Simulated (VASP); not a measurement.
**K: relaxation of cell and atoms with PBEsol**

The system is K.

```
CELL_PARAMETERS angstrom
-2.61250 2.61250 2.61250
2.61250 -2.61250 2.61250
2.61250 2.61250 -2.61250
ATOMIC_POSITIONS crystal
K 0.00000 0.00000 0.00000
```

| Property | Result |
| --- | --- |
| Program | VASP 6.6.1 |
| Task | relaxation of cell and atoms |
| Functional | PBEsol |
| Potentials or basis | VASP PAW PBE potentials, release 64 (K_sv) |
| Cutoff | 600 eV |
| k mesh | 13 × 13 × 13 |
| Occupations | methfessel-paxton, width 0.05 eV |
| Spin | no spin polarisation |
| Dipole correction | no |
| Further INCAR settings | ALGO = Normal; EDIFF = 1e-07; IBRION = 2; EDIFFG = -0.02; NSW = 80; ISIF = 3 |

* Pressure after relaxing: 0.0 GPa
* Band gap on the k mesh: zero (an odd number of electrons rules out a gap without spin polarisation)

Final structure:
```
CELL_PARAMETERS angstrom
-2.61250 2.61250 2.61250
2.61250 -2.61250 2.61250
2.61250 2.61250 -2.61250
ATOMIC_POSITIONS crystal
K 0.00000 0.00000 0.00000
```

Levels at points of the mesh, in eV from the Fermi level:
| k point | band 1 | band 2 | band 3 | band 4 | band 5 | band 6 | band 7 | band 8 |
| --- | --- | --- | --- | --- | --- | --- | --- | --- |
| (0.00, 0.00, 0.00) | -32.01 | -15.51 | -15.51 | -15.51 | -2.24 | 4.29 | 4.29 | 4.29 |

Wall time 22 s on 1 thread of AMD EPYC 9R45 96-Core Processor (Zen 5), with other jobs on the host, peak memory 0.2 GiB.

Caveat: the PAW data sets were made with another functional, which shifts forces and pressure a little.
